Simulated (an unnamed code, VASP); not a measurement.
MnO2: VASP beside the unnamed code

```
Mn O
1.0
     4.39830    0.00000    0.00000
     0.00000    4.39830    0.00000
     0.00000    0.00000    2.87300
Mn O
2 4
Direct
  0.00000 0.00000 0.00000
  0.50000 0.50000 0.50000
  0.30515 0.30515 0.00000
  0.19485 0.80515 0.50000
  0.69485 0.69485 0.00000
  0.80515 0.19485 0.50000
```

Alike in both runs: task single point; functional PBE; k mesh 5 × 5 × 7; occupations fermi-dirac, width 0.02 eV; no spin polarisation.

|  | VASP | unnamed code |
| --- | --- | --- |
| version | VASP 6.6.1 | unnamed code |
| potentials or method | VASP PAW PBE potentials, release 64 (Mn_sv, O_h) | PAW, plane waves, scalar-relativistic |
| plane-wave cutoff (eV) | 1340 | 420 |
| valence electrons in the cell | 54 | 54 |

```tsv
	VASP	unnamed code	unnamed code less VASP
pressure (GPa)	-7.2	-6.4	+0.81
traceless stress, the component that is largest in VASP (GPa)	-4.75	-4.65	+0.098
rms of the force components (eV/Å)	0.148	0.148	-0.0007
```

Atom by atom the forces differ by 0.001 eV/Å (rms over components).

Time and hardware:

|  | VASP | unnamed code |
| --- | --- | --- |
| wall time | not given | 1.4 s |
| run on | 1 core | 2 threads |
| processor | Intel Xeon 6975P-C (Granite Rapids) | Arm Neoverse V2 |
| launch command | `mpirun -np 1 vasp_std > vasp.out` | `dft run input.yaml --threads 2 --pin off --max-ram 5120MiB --backend cpu --events-out ev --progress --plain --runs-dir out` |

Each time is that of a single run on a shared host, so it is rough. A time includes anything else that the run computed. The unnamed code was a development build. These times show the scale of the cost.
